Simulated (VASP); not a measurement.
# CeH2 (Fm-3m) in VASP: a series of runs, part 2 of 2

VASP 6.6.1.

### Step 4. Single point, LDA, collinear spin, ferromagnetic start

This run uses another cell than the first one, of 12.81 Å³/atom.

INCAR

```
SYSTEM = CeH2
  PREC = Accurate
  ENCUT = 520
  EDIFF = 1E-6
  ISMEAR = 0
  SIGMA = 0.1
  LREAL = .FALSE.
  LASPH = .TRUE.
  NELM = 150
  ALGO = Normal
  ISIF = 2
  LWAVE = .FALSE.
  LCHARG = .FALSE.
  ISPIN = 2
  MAGMOM = 1.3 0 0
  LORBIT = 11
  LMAXMIX = 6
  GGA = CA
  NBANDS = 18
```

KPOINTS

```
Automatic mesh
0
G
  9 9 9
  0 0 0
```

POSCAR

```
CeH2
1.0
    0.0000000000      2.6784037001      2.6784037001
    2.6784037001      0.0000000000      2.6784037001
    2.6784037001      2.6784037001      0.0000000000
Ce H
1 2
Direct
    0.0000000000      0.0000000000      0.0000000000
    0.2500000000      0.2500000000      0.2500000000
    0.7500000000      0.7500000000      0.7500000000
```

Potentials or basis: VASP PAW LDA potentials, release 64 (Ce, H).

Command:

```
$ cat potpaw_LDA.64/Ce/POTCAR potpaw_LDA.64/H/POTCAR > POTCAR
$ mpirun -np 1 vasp_std > vasp.out
```

OUTCAR:

```text
SYSTEM = CeH2
   PREC = Accurate
   ENCUT = 520
   EDIFF = 1E-6
   ISMEAR = 0
   LREAL = .FALSE.
   LASPH = .TRUE.
   NELM = 150
   ISIF = 2
   ISPIN = 2
   LORBIT = 11
   GGA = CA

 ion  position               nearest neighbor table
   1  0.000  0.000  0.000-
   2  0.250  0.250  0.250-
   3  0.750  0.750  0.750-

  LATTYP: Found a face centered cubic cell.
 ALAT       =     5.3568074002

  Lattice vectors:

 A1 = (   0.0000000000,   2.6784037001,   2.6784037001)
 A2 = (   2.6784037001,   0.0000000000,   2.6784037001)
 A3 = (   2.6784037001,   2.6784037001,   0.0000000000)

Analysis of symmetry for initial positions (statically):
=====================================================================
 Subroutine PRICEL returns:
 Original cell was already a primitive cell.

 Routine SETGRP: Setting up the symmetry group for a
 face centered cubic supercell.

 Subroutine GETGRP returns: Found 48 space group operations
 (whereof 48 operations were pure point group operations)
 out of a pool of 48 trial point group operations.

The static configuration has the point symmetry O_h .

Analysis of symmetry for dynamics (positions and initial velocities):
=====================================================================
 Subroutine PRICEL returns:
 Original cell was already a primitive cell.

 Routine SETGRP: Setting up the symmetry group for a
 face centered cubic supercell.

 Subroutine GETGRP returns: Found 48 space group operations
 (whereof 48 operations were pure point group operations)
 out of a pool of 48 trial point group operations.

The dynamic configuration has the point symmetry O_h .

Analysis of structural, dynamic, and magnetic symmetry:
[... 154 lines left out ...]
  ---------------------------------------------------
  ext. energy  EPLUGINS =         0.00000000
  ---------------------------------------------------
  free energy    TOTEN  =       -15.32718565 eV

  energy without entropy =      -15.28714563  energy(sigma->0) =      -15.30716564

 E-fermi :   6.0651     XC(G=0): -10.5396

 val. band max:        6.0618136170   @ k =   0.2222   0.0000   0.0000
 cond. band min:       6.0678537623   @ k =  -0.1111   0.1111   0.0000
 fundamental gap:      0.0060401453
 Fermi energy:         6.0651008765

 spin component 1

 k-point     1 :       0.0000    0.0000    0.0000
  band No.  band energies     occupation
      1     -28.4982      1.00000
      2     -10.7431      1.00000
      3     -10.7431      1.00000
      4     -10.7431      1.00000
      5      -0.6179      1.00000
      6       3.3998      1.00000
[... 493 lines left out ...]
     17      11.6035      0.00000
     18      14.6114      0.00000

 [... further k-points ...]

 spin component 2

 k-point     1 :       0.0000    0.0000    0.0000
  band No.  band energies     occupation
      1     -28.2372      1.00000
      2     -10.5285      1.00000
      3     -10.5285      1.00000
      4     -10.5285      1.00000
      5      -0.5663      1.00000
      6       3.4808      1.00000
[... 493 lines left out ...]
     17      11.7474      0.00000
     18      14.7241      0.00000

 [... further k-points ...]

------------------------ aborting loop because EDIFF is reached ----------------------------------------

  FORCE on cell =-STRESS in cart. coord.  units (eV):
  Direction    XX          YY          ZZ          XY          YZ          ZX
  --------------------------------------------------------------------------------------
  -------------------------------------------------------------------------------------
  Total       -0.0416693     -0.0416693     -0.0416693      0.0000000     -0.0000000      0.0000000
  in kB       -1.7372754     -1.7372754     -1.7372754      0.0000000     -0.0000000      0.0000000
  external PRESSURE =      -1.7372754 kB  Pullay stress =       0.0000000 kB

 VOLUME and BASIS-vectors are now :
 -----------------------------------------------------------------------------
  energy-cutoff  :      520.00
  volume of cell :       38.43
      direct lattice vectors                 reciprocal lattice vectors
     0.000000000  2.678403700  2.678403700    -0.186678356  0.186678356  0.186678356
     2.678403700  0.000000000  2.678403700     0.186678356 -0.186678356  0.186678356
     2.678403700  2.678403700  0.000000000     0.186678356  0.186678356 -0.186678356

 POSITION                                       TOTAL-FORCE (eV/Angst)
 -----------------------------------------------------------------------------------
      0.00000      0.00000      0.00000        -0.000000      0.000000     -0.000000
      1.33920      1.33920      1.33920        -0.000000     -0.000000     -0.000000
      4.01761      4.01761      4.01761         0.000000      0.000000      0.000000
 -----------------------------------------------------------------------------------
    total drift:                               -0.000000     -0.000000      0.000000

  FREE ENERGIE OF THE ION-ELECTRON SYSTEM (eV)
  ---------------------------------------------------
  free  energy   TOTEN  =       -15.3271856500 eV

  energy  without entropy=      -15.2871456317  energy(sigma->0) =      -15.30716564

 total charge

# of ion       s       p       d       f       tot
--------------------------------------------------
    1        2.048   5.722   0.837   1.025   9.632
    2        0.542   0.007   0.000   0.000   0.549
    3        0.542   0.007   0.000   0.000   0.549
--------------------------------------------------
tot          3.132   5.736   0.837   1.025  10.730

 magnetization (x)

# of ion       s       p       d       f       tot
--------------------------------------------------
    1        0.001   0.000   0.006   0.597   0.604
    2       -0.003   0.000   0.000   0.000  -0.002
    3       -0.003   0.000   0.000   0.000  -0.002
--------------------------------------------------
tot         -0.005   0.001   0.006   0.597   0.599
```

OSZICAR:

```text
N       E                     dE             d eps       ncg     rms          rms(c)
DAV:   1     0.983871946422E+02    0.98387E+02   -0.55760E+03  2536   0.843E+02
DAV:   2    -0.420102726115E+01   -0.10259E+03   -0.80730E+02  2858   0.154E+02
DAV:   3    -0.160725753127E+02   -0.11872E+02   -0.11527E+02  2868   0.682E+01
[... 13 lines left out ...]
DAV:  17    -0.153273194309E+02   -0.22369E-03   -0.17039E-04  3890   0.793E-02    0.410E+00
DAV:  18    -0.153271857050E+02    0.13373E-03   -0.12660E-04  2872   0.926E-02    0.131E+00
DAV:  19    -0.153271985294E+02   -0.12824E-04   -0.36736E-05  3228   0.458E-02    0.185E-01
DAV:  20    -0.153271916296E+02    0.68998E-05   -0.52563E-06  3090   0.189E-02    0.131E-01
DAV:  21    -0.153271847303E+02    0.68993E-05   -0.87706E-06  2854   0.246E-02    0.497E-02
DAV:  22    -0.153271856500E+02   -0.91978E-06   -0.79272E-07  2190   0.653E-03
   1 F= -.15327186E+02 E0= -.15307166E+02  d E =-.400400E-01  mag=     0.6487
```

stdout:

```text
POSCAR found type information on POSCAR CeH
 POSCAR found :  2 types and       3 ions
 scaLAPACK will be used
 LDA part: xc-table for (Slater(with rela. corr.)+CA(PZ))
 , standard interpolation
 POSCAR, INCAR and KPOINTS ok, starting setup
 FFT: planning ... GRIDC
 FFT: planning ... GRID_SOFT
 FFT: planning ... GRID
 WAVECAR not read
 entering main loop
```

Run time: 60 s. Hardware: 1 thread of Intel Xeon 8481C, shared host; peak memory 0.19 GiB.

Results:

| Property | Result |
| --- | --- |
| Free energy | -15.3272 eV |
| Pressure | -0.2 GPa |
| Net moment | 0.65 μB per cell |
| Site moments | Ce +0.60; H -0.00 μB |
| Valence electrons inside the program's atomic spheres | Ce 9.63; H 0.55 |

Caveat: the magnetic or orbital state may not be the lowest; spin-orbit coupling is left out, which moves the levels of the heavy elements; semilocal functionals describe open f shells poorly, which spoils levels, moments and volumes.

### Step 5. Single point, LDA, collinear spin, ferromagnetic start

This run uses another cell than the first one, of 15.72 Å³/atom.

INCAR

```
SYSTEM = CeH2
PREC = Accurate ; ENCUT = 520
EDIFF = 1E-7 ; ISMEAR = 0
SIGMA = 0.1 ; LREAL = .FALSE.
LASPH = .TRUE. ; NELM = 150
ALGO = Normal ; ISIF = 2
LWAVE = .FALSE. ; LCHARG = .FALSE.
ISPIN = 2 ; MAGMOM = 1.3 0 0
LORBIT = 11 ; LMAXMIX = 6
NBANDS = 18
```

KPOINTS

```
regular mesh
0
G
  9 9 9
  0 0 0
```

POSCAR

```
CeH2
1.0
    0.0000000000      2.8676296626      2.8676296626
    2.8676296626      0.0000000000      2.8676296626
    2.8676296626      2.8676296626      0.0000000000
Ce H
1 2
Direct
    0.0000000000      0.0000000000      0.0000000000
    0.2500000000      0.2500000000      0.2500000000
    0.7500000000      0.7500000000      0.7500000000
```

Command:

```
$ cat potpaw_LDA.64/Ce/POTCAR potpaw_LDA.64/H/POTCAR > POTCAR
$ mpirun -np 1 vasp_std > vasp.out
```

It took 1.8 min on 1 thread of Intel Xeon 8481C, shared host; peak memory 0.21 GiB.

Results (log left out):

```yaml
Free_energy: -15.0096 eV
Pressure: -10.0 GPa
Net_moment: 1.03 μB per cell
Site_moments: Ce +0.92; H -0.00 μB
Valence_electrons_inside_the_program's_atomic_spheres: Ce 9.50; H 0.51
```

Levels at points of the mesh, in eV from the Fermi level:
Spin up:
```csv
k point,band 5,band 6,band 7,band 8,band 9,band 10
"(0.00, 0.00, 0.00)",-6.29,-2.25,0.08,0.08,0.08,0.28
```
Spin down:
| k point | band 2 | band 3 | band 4 | band 5 | band 6 | band 7 | band 8 | band 9 | band 10 | band 11 |
| --- | --- | --- | --- | --- | --- | --- | --- | --- | --- | --- |
| (0.00, 0.00, 0.00) | -16.95 | -16.95 | -16.95 | -6.21 | -2.14 | 0.60 | 0.60 | 0.60 | 0.90 | 0.90 |

Caveat: the magnetic or orbital state may not be the lowest; the cell stands under tension; spin-orbit coupling is left out, which moves the levels of the heavy elements; semilocal functionals describe open f shells poorly, which spoils levels, moments and volumes. The state reached can hang on the start; a lower one may exist.

### Step 6. Single point, LDA, collinear spin, ferromagnetic start

This run uses another cell than the first one, of 13.39 Å³/atom.

INCAR

```
SYSTEM = CeH2
PREC     = Accurate       ! precision mode
ENCUT    = 520            ! plane-wave cutoff, eV
EDIFF    = 1E-6           ! SCF threshold, eV
ISMEAR   = 0              ! smearing method
SIGMA    = 0.1            ! smearing width, eV
LREAL    = .FALSE.        ! projectors in reciprocal space
LASPH    = .TRUE.         ! aspherical terms in the spheres
NELM     = 150            ! most SCF steps
ALGO     = Normal         ! electronic algorithm
ISIF     = 2              ! what is computed and relaxed
LWAVE    = .FALSE.        ! write WAVECAR
LCHARG   = .TRUE.         ! write CHGCAR
ISPIN    = 2              ! spin polarisation
MAGMOM   = 1.3 0 0        ! initial moments
LORBIT   = 11             ! projections on sites
LMAXMIX  = 6              ! l up to which the mixer works
LELF     = .TRUE.         ! ELF
LVHAR    = .TRUE.       
NBANDS   = 18             ! bands
```

KPOINTS

```
Automatic mesh
0
G
  9 9 9
  0 0 0
```

POSCAR

```
CeH2
1.0
    0.0000000000      2.7183857693      2.7183857693
    2.7183857693      0.0000000000      2.7183857693
    2.7183857693      2.7183857693      0.0000000000
Ce H
1 2
Direct
    0.0000000000      0.0000000000      0.0000000000
    0.2500000000      0.2500000000      0.2500000000
    0.7500000000      0.7500000000      0.7500000000
```

Potentials or basis: VASP PAW LDA potentials, release 64 (Ce, H).

Command:

```
$ cat potpaw_LDA.64/Ce/POTCAR potpaw_LDA.64/H/POTCAR > POTCAR
$ mpirun -np 1 vasp_std > vasp.out
```

It took 91 s on 1 thread of Intel Xeon 8481C, shared host; peak memory 0.2 GiB.

The run converged. Its results:

```yaml
Free_energy: -15.3095 eV
Pressure: -3.3 GPa
Net_moment: 0.73 μB per cell
Site_moments: Ce +0.67; H -0.00 μB
Valence_electrons_inside_the_program's_atomic_spheres: Ce 9.60; H 0.54
```

Levels at points of the mesh, in eV from the Fermi level:
Spin up:
```
           k point  band 5  band 6  band 7  band 8  band 9  band 10
(0.00, 0.00, 0.00)   -6.60   -2.56    0.09    0.09    0.09     0.38
```
Spin down:
```csv
k point,band 4,band 5,band 6,band 7,band 8,band 9,band 10,band 11
"(0.00, 0.00, 0.00)",-16.67,-6.54,-2.47,0.48,0.48,0.48,0.83,0.83
```

Caveat: the magnetic or orbital state may not be the lowest; the cell stands under tension; spin-orbit coupling is left out, which moves the levels of the heavy elements; semilocal functionals describe open f shells poorly, which spoils levels, moments and volumes. The state reached can hang on the start; a lower one may exist.

### Step 7. The runs side by side

| cell | gap on the mesh (eV) | pressure (GPa) | moment (μB) |
| --- | --- | --- | --- |
| a = 3.899 Å, angles 60.0°, 3 atoms | none | -5.5 | 0.82 |
| a = 3.953 Å, angles 60.0°, 3 atoms | none | -7.4 | 0.91 |
| a = 3.788 Å, angles 60.0°, 3 atoms | none | -0.2 | 0.65 |
| a = 4.055 Å, angles 60.0°, 3 atoms | none | -10.0 | 1.03 |
| a = 3.844 Å, angles 60.0°, 3 atoms | none | -3.3 | 0.73 |

Alike in all rows: task single point; level LDA; potentials or basis VASP PAW LDA potentials, release 64 (Ce, H); spin collinear, ferromagnetic start; k mesh 9 × 9 × 9; cutoff (eV) 520; smearing gaussian 0.1 eV.

Caveats: the magnetic or orbital state may not be the lowest; spin-orbit coupling is left out, which moves the levels of the heavy elements; semilocal functionals describe open f shells poorly, which spoils levels, moments and volumes; the cell stands under tension (at least some runs).

Total energies depend on the potentials used, so only differences within one code and one set of settings carry meaning.
